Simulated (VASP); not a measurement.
Crystal: LiTmH4.

```
Li Tm H
1.0
     4.74874    0.00000    0.00000
    -2.37437    4.11253    0.00000
     0.00000    0.00000    3.48244
Li Tm H
1 1 4
Direct
  0.66667 0.33333 0.00000
  0.00000 0.00000 0.00000
  0.33333 0.66667 0.00000
  0.65910 0.82955 0.50000
  0.17045 0.82955 0.50000
  0.17045 0.34090 0.50000
```

The cell was generated, and may not be a known phase.

```yaml
Program: VASP 6.6.1
Task: relaxation of cell and atoms
Functional: PBE
Potentials_or_basis: VASP PAW PBE potentials, release 64 (Li_sv, Tm_3, H), 4f in core
Cutoff: 750 eV
k_mesh: 3 × 3 × 4
Occupations: gaussian, width 0.15 eV
Spin: no spin polarisation
```

At the start: pressure -4.5 GPa; volume 11.33 Å³/atom.

Question: Where does the relaxation end?

Answer: Over 6 steps the energy falls by 45.7 meV/atom and the volume is 11.02 Å³/atom (-2.8 %); space group P-6m2 (No. 187, to 0.1 Å) before and after.

Step by step:
```
step  energy change (eV)  largest force (eV/Å)  pressure (GPa)  volume (Å³)
   1              0.0000                0.4958           -4.52        68.01
   2             -0.2175                0.2281           -1.21        64.86
   3             -0.2554                0.0485            0.98        63.24
   4             -0.2559                0.0213            1.31        63.02
   5             -0.2646                0.0319            0.97        63.79
   6             -0.2744                0.0655            0.05        66.10
```

Final structure:
```cif
data_structure
_symmetry_space_group_name_H-M 'P 1'
_symmetry_Int_Tables_number 1
_cell_length_a 4.8746
_cell_length_b 4.8746
_cell_length_c 3.2123
_cell_angle_alpha 90.000
_cell_angle_beta 90.000
_cell_angle_gamma 120.000
_cell_volume 66.10
loop_
_atom_site_label
_atom_site_type_symbol
_atom_site_fract_x
_atom_site_fract_y
_atom_site_fract_z
_atom_site_occupancy
Li1 Li 0.66667 0.33333 0.00000 1
Tm1 Tm 0.00000 0.00000 0.00000 1
H1 H 0.33333 0.66667 0.00000 1
H2 H 0.67032 0.83516 0.50000 1
H3 H 0.16484 0.83516 0.50000 1
H4 H 0.16484 0.32968 0.50000 1
```

Caveat: the k points lie up to 0.50 Å⁻¹ apart in the final cell; the relaxation stopped at a loose force limit of 0.08 eV/Å, so its end isn't a converged minimum.

The PBE cell relaxation behind this (6 atoms in its input) needed 40 s (wall time) on one MPI rank of Intel Xeon 6975P-C (Granite Rapids). The command was `mpirun -np 1 vasp_std > vasp.out`. The host was shared with other jobs, which can slow a run.
